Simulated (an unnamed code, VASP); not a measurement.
Two plane-wave programs on LaIBr

```
La Br I
1.0
     4.31261    0.00000    0.00000
    -2.15630    3.73483    0.00000
     0.00000    0.00000   32.00000
La Br I
1 1 1
Direct
  0.00000 0.00000 0.50277
  0.33333 0.66667 0.55903
  0.66667 0.33333 0.43821
```

Alike in both runs: task single point; functional PBEsol; dispersion D3(BJ); k mesh 12 × 12 × 1; occupations gaussian, width 0.1 eV; collinear spin.

|  | VASP | unnamed code |
| --- | --- | --- |
| version | VASP 6.6.1 | unnamed code |
| potentials or method | VASP PAW PBE potentials, release 64 (La, Br, I) | scalar-relativistic, plane waves, PAW |
| plane-wave cutoff (eV) | 400 | 420 |
| valence electrons in the cell | 25 | 35 |

|  | VASP | unnamed code | unnamed code less VASP |
| --- | --- | --- | --- |
| gap on the k mesh at the Fermi level (eV) | none | none | - |
| rms of the force components (eV/Å) | 0.116 | 0.116 | -0.0002 |
| net moment per atom (μB) | 0.00 | 0.00 | 0.000 |

VASP's potentials were made for PBE, not for PBEsol. Atom by atom the forces differ by 0.002 eV/Å (rms over components). A gap of «none» marks a metal or a gap that the smearing closes. VASP's potentials hold 25 valence electrons a cell and the unnamed code's 35, so a difference there can come from the potentials and not from the codes. The unnamed code's warnings: seeded moment not kept.

Neither program's run includes spin-orbit coupling.

Run times:

|  | VASP | unnamed code |
| --- | --- | --- |
| wall time | not given | 16 s |
| run on | 1 core | 4 threads |
| processor | Intel Xeon 8259CL | Arm Neoverse V2 |
| launch command | `mpirun -np 1 vasp_std > vasp.out` | `dft run input.yaml --threads 4 --pin off --max-ram 10240MiB --backend cpu --events-out ev --progress --plain --runs-dir out` |

Each run was timed once on a shared host, so it is rough. A time includes anything else that the run computed. The unnamed code was a development build. These times show the scale of the cost.
